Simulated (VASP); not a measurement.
TaSi3, 4 atoms in the cell. The structure is cubic, space group Fm-3m (No. 225). Conventional cell: a = 6.260 Å, b = 6.260 Å, c = 6.260 Å, α = 90.00°, β = 90.00°, γ = 90.00°. Within 3.6 Å of Ta (site symmetry m-3m) lie 14 Si at 2.71 to 3.13 Å. Within 3.6 Å of Si (site symmetry m-3m) lie 8 Si at 2.71 Å and 6 Ta at 3.13 Å. Si (site symmetry -43m) has 4 Ta at 2.71 Å and 10 Si at 2.71 to 3.13 Å within 3.6 Å. 

```yaml
Program: VASP 6.6.1
Task: single point
Functional: PBE
Potentials_or_basis: VASP PAW PBE potentials, release 64 (Ta_pv, Si)
Cutoff: 500 eV
k_mesh: 12 × 12 × 12
Occupations: gaussian, width 0.1 eV
Spin: no spin polarisation
Dipole_correction: no
Further_INCAR_settings: ALGO = Normal; EDIFF = 1e-06; NBANDS = 20
```

Potentials or basis: VASP PAW PBE potentials, release 64 (Ta_pv, Si).

Launch:

```bash
$ cat potpaw_PBE.64/Ta_pv/POTCAR potpaw_PBE.64/Si/POTCAR > POTCAR
$ mpirun -np 1 vasp_std > vasp.out
```

Hardware: 1 thread of Intel Xeon 8259CL (shared host).

How long does it take, and how much memory?

Run time: 80 s on 1 thread of Intel Xeon 8259CL, on a shared host, peak memory 0.22 GiB. Counts: scf iterations 12, k points 72.
